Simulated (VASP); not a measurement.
Runs of VASP 6.6.1 on CdS. The structure is trigonal, space group P3m1 (No. 156). Conventional cell: a = 4.261 Å, b = 4.261 Å, c = 5.804 Å, α = 90.00°, β = 90.00°, γ = 120.00°. Within 3.2 Å of Cd (site symmetry 3m) lie 3 S at 2.46 Å. S (site symmetry 3m) has 3 Cd at 2.46 Å within 3.2 Å. 

```csv
level,potentials or basis,spin,k mesh,cutoff (eV),grid for exact exchange (PRECFOCK),share of exact exchange,screening parameter,gap on the mesh (eV),pressure (GPa),moment (μB),largest force (eV/Å)
PBE-based screened hybrid with 25 % exact exchange,"VASP PAW PBE potentials, release 64 (Cd, S)",off,4 × 4 × 3,520,Normal,0.25,0.3 1/Å,2.29,(a),-,0.01
PBE,"VASP PAW PBE potentials, release 64 (Cd_sv_GW, S)","non-collinear, zero start, SOC",5 × 5 × 4,630,-,-,-,-,-0.3,0.00,-
HSE06,"VASP PAW PBE potentials, release 64 (Cd, S)",off,4 × 4 × 3,520,Normal,0.25,0.2079 1/Å,2.49,-0.6,-,0.02
r2SCAN50,"VASP PAW PBE potentials, release 64 (Cd, S)",off,4 × 4 × 3,520,Normal,0.5,-,5.05,(b),-,0.03
PBE0,"VASP PAW PBE potentials, release 64 (Cd, S)","non-collinear, zero start, SOC",3 × 3 × 2,400,Normal,0.25,-,-,-0.9,0.00,0.01
HSE06,"VASP PAW PBE potentials, release 64 (Cd, S)",off,6 × 6 × 4,520,Normal,0.25,0.2079 1/Å,(c),-0.6,-,0.02
r2SCANh,"VASP PAW PBE potentials, release 64 (Cd, S)",off,4 × 4 × 3,520,Normal,0.1,-,2.51,-0.8,-,0.02
```

Alike in all rows: task single point; cell as given; smearing fermi-dirac 0.05 eV.

Problem. Estimate the missing entries.

Solution. (a) -0.5; (b) -1.3; (c) 2.48.

Caveats: some runs use coarse meshes; the PAW data sets were made with another functional, which shifts forces and pressure a little (at least some runs).

A k mesh can miss the band edges, and rows without SOC leave out spin-orbit coupling on Cd.

The runs don't all hold the same shells in valence.

Cost: 7 timed runs behind this (inputs of 2 atoms) needed 3.9 to 17 min of wall time each (median 12 min), on 1 to 4 MPI ranks of various AMD EPYC and Intel Xeon processors. For example: PBE single point with spin-orbit coupling, 3.9 min on one MPI rank; PBE0 single point with spin-orbit coupling, 10 min on one MPI rank; r2SCANh single point, 12 min on one MPI rank; HSE06 single point (2 runs), 11 to 13 min each on 1 to 4 MPI ranks; r2SCAN50 single point, 14 min on one MPI rank. This isn't a like-for-like benchmark. The hosts were shared, so the times are rough.
